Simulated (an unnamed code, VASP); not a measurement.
## PdPtSe2: VASP beside the unnamed code

```
CELL_PARAMETERS angstrom
3.94204 0.00000 0.00000
-1.97102 3.41390 0.00000
0.00000 0.00000 5.69480
ATOMIC_POSITIONS crystal
Pd 0.00000 0.00000 0.00000
Pt 0.00000 0.00000 0.50000
Se 0.33333 0.66667 0.26924
Se 0.66667 0.33333 0.73076
```

Change from the starting cell: species swapped into the LiVS2 type (P-3m1, No. 164).

Alike in both runs: functional PBE; k mesh 5 × 5 × 2; occupations gaussian, width 0.15 eV; no spin polarisation.

The unnamed code relaxed the structure, and its values are those at the end. VASP's run is a single point on that final structure, the one shown.

|  | VASP | unnamed code |
| --- | --- | --- |
| version | VASP 6.6.1 | unnamed code |
| potentials or method | VASP PAW PBE potentials, release 64 (Pd, Pt, Se) | scalar-relativistic, plane waves, PAW |
| plane-wave cutoff (eV) | 500 | 420 |
| valence electrons in the cell | 32 | 68 |

```csv
,VASP,unnamed code,unnamed code less VASP
gap on the k mesh at the Fermi level (eV),none,none,-
pressure (GPa),0.0,0.1,+0.03
rms of the force components (eV/Å),0.009,0.007,-0.0015
```

A gap of «none» marks a metal or a gap that the smearing closes. VASP's potentials hold 32 valence electrons a cell and the unnamed code's 68, so a difference there can come from the potentials and not from the codes.

The k mesh is coarse, so the values compare programs but aren't converged. Neither program's run includes spin-orbit coupling.

How long it took:

|  | VASP | unnamed code |
| --- | --- | --- |
| wall time | not given | 7.6 s |
| run on | 1 core | 1 thread |
| processor | Intel Xeon 8259CL | AMD EPYC 9R45 (Zen 5) |
| launch command | `mpirun -np 1 vasp_std > vasp.out` | `dft run input.yaml --threads 1 --pin off --max-ram 2560MiB --backend cpu --events-out ev --progress --plain --runs-dir out` |

Each time is that of a single run on a shared host, so it is rough. The unnamed code's time covers its whole relaxation, of 7 steps. The unnamed code was a development build.
